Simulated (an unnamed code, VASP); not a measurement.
One calculation of Ga4As3P, two programs

```xyz
8
Lattice="5.6759 0.0000 0.0000 0.0000 5.6759 0.0000 0.0000 0.0000 5.6759" Properties=species:S:1:pos:R:3 pbc="T T T"
Ga    1.3932    4.2826    1.3932
Ga    1.3932    1.3932    4.2826
Ga    4.2826    4.2826    4.2826
Ga    4.2826    1.3932    1.3932
P     0.0000    0.0000    0.0000
As    0.0000    2.8379    2.8379
As    2.8379    2.8379    0.0000
As    2.8379    0.0000    2.8379
```

Alike in both runs: functional PBE; k mesh 4 × 4 × 4; occupations gaussian, width 0.1 eV; no spin polarisation.

The unnamed code relaxed the structure, and its values are those at the end. VASP's run is a single point on that final structure, the one shown.

|  | VASP | unnamed code |
| --- | --- | --- |
| version | VASP 6.6.1 | unnamed code |
| potentials or method | VASP PAW PBE potentials, release 64 (Ga_d, P, As) | scalar-relativistic, plane waves, PAW |
| plane-wave cutoff (eV) | 520 | 420 |
| valence electrons in the cell | 72 | 102 |

|  | VASP | unnamed code | unnamed code less VASP |
| --- | --- | --- | --- |
| gap on the k mesh at the Fermi level (eV) | 0.52 | 0.52 | -0.001 |
| least direct gap on the mesh (eV) | 0.52 | 0.52 | -0.001 |
| pressure (GPa) | 0.4 | 0.2 | -0.14 |
| rms of the force components (eV/Å) | 0.010 | 0.005 | -0.0045 |

VASP's potentials hold 72 valence electrons a cell and the unnamed code's 102, so a difference there can come from the potentials and not from the codes.

Run times:

- unnamed code: 14 s of wall time on 1 thread of an AMD EPYC 9R45 (Zen 5), started by `dft run input.yaml --threads 1 --pin off --max-ram 2560MiB --backend cpu --events-out ev --progress --plain --runs-dir out`.

Each time is that of a single run on a host shared with other jobs, which can slow it. The unnamed code's time covers its whole relaxation, of 4 steps. The unnamed code was a development build. These times show the scale of the cost.
